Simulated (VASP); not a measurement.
**PbS2: single point with PBEsol**

The system is PbS2.

```
CELL_PARAMETERS angstrom
0.00000 3.14516 3.14516
3.14516 0.00000 3.14516
3.14516 3.14516 0.00000
ATOMIC_POSITIONS crystal
Pb 0.00000 0.00000 0.00000
S 0.25000 0.25000 0.25000
S 0.75000 0.75000 0.75000
```

```yaml
Program: VASP 6.6.1
Task: single point
Functional: PBEsol
Potentials_or_basis: VASP PAW PBE potentials, release 64 (Pb_d, S)
Cutoff: 500 eV
k_mesh: 10 × 10 × 10
Occupations: gaussian, width 0.05 eV
Spin: no spin polarisation
```

```json
{
 "Pressure": "13.3 GPa",
 "Band gap on the k mesh": "zero (bands 13 and 14 overlap by 1.82 eV)"
}
```

Levels at points of the mesh, in eV from the Fermi level:
```tsv
k point	band 10	band 11	band 12	band 13	band 14	band 15	band 16	band 17
(0.00, 0.00, 0.00)	-2.88	-2.88	-1.53	-1.53	-1.53	2.29	2.29	2.29
(0.50, 0.00, 0.00)	-3.60	-3.19	-2.11	-2.11	1.36	5.17	5.17	6.47
(0.50, 0.50, 0.00)	-5.30	-1.28	0.29	0.29	0.53	4.30	7.05	7.05
```

Run time: 34 s on 1 thread of Intel(R) Xeon(R) Processor (Emerald Rapids) (shared host), peak memory 0.2 GiB.

Caveat: the cell stands under pressure; the PAW data sets were made with another functional, which shifts forces and pressure a little; spin-orbit coupling is left out, which moves the levels of the heavy elements.
